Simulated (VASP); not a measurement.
Write the native input for VASP 6.6.1 that does the following.

- Task: single point
- Functional: PBE
- Potentials or basis: VASP PAW PBE potentials, release 64 (Al, Au)
- Cutoff: 500 eV
- k mesh: 6 × 6 × 4
- Occupations: gaussian, width 0.1 eV
- Spin: no spin polarisation
- Dipole correction: no
- Further INCAR settings: ALGO = Normal; EDIFF = 1e-06; NBANDS = 16

The structure of Al2Au lies in POSCAR:

```
Al2Au
1.0
    3.8283086058      0.0000000000      0.0000000000
   -1.9141543029      3.3154125062      0.0000000000
    0.0000000000      0.0000000000      4.1335558036
Al Au
2 1
Direct
    0.3333333333      0.6666666667      0.5000000000
    0.6666666667      0.3333333333      0.5000000000
    0.0000000000      0.0000000000      0.0000000000
```

One way to write it, as run:

INCAR

```
SYSTEM = Al2Au
  PREC = Accurate
  ENCUT = 500
  EDIFF = 1E-6
  ISMEAR = 0
  SIGMA = 0.1
  LREAL = .False.
  LASPH = .True.
  NELM = 120
  ALGO = Normal
  ISIF = 2
  LWAVE = .False.
  LCHARG = .True.
  GGA = PE
  LELF = .True.
  LVHAR = .True.
  NBANDS = 16
  GGA_COMPAT = .False.
```

KPOINTS

```
regular mesh
0
Gamma
  6 6 4
  0 0 0
```

Potentials or basis: VASP PAW PBE potentials, release 64 (Al, Au).

Launch:

```bash
$ cat potpaw_PBE.64/Al/POTCAR potpaw_PBE.64/Au/POTCAR > POTCAR
$ mpirun -np 1 vasp_std > vasp.out
```

Results of the run:

```json
{
 "Pressure": "20.1 GPa",
 "Band gap on the k mesh": "zero (an odd number of electrons rules out a gap without spin polarisation)"
}
```

Caveat: the k points lie up to 0.38 Å⁻¹ apart, too coarse for converged energies and pressures of a metal; spin-orbit coupling is left out, which moves the levels of the heavy elements.

It took 13 s on 1 thread of Intel Xeon 8481C, with other jobs on the host, peak memory 0.16 GiB.
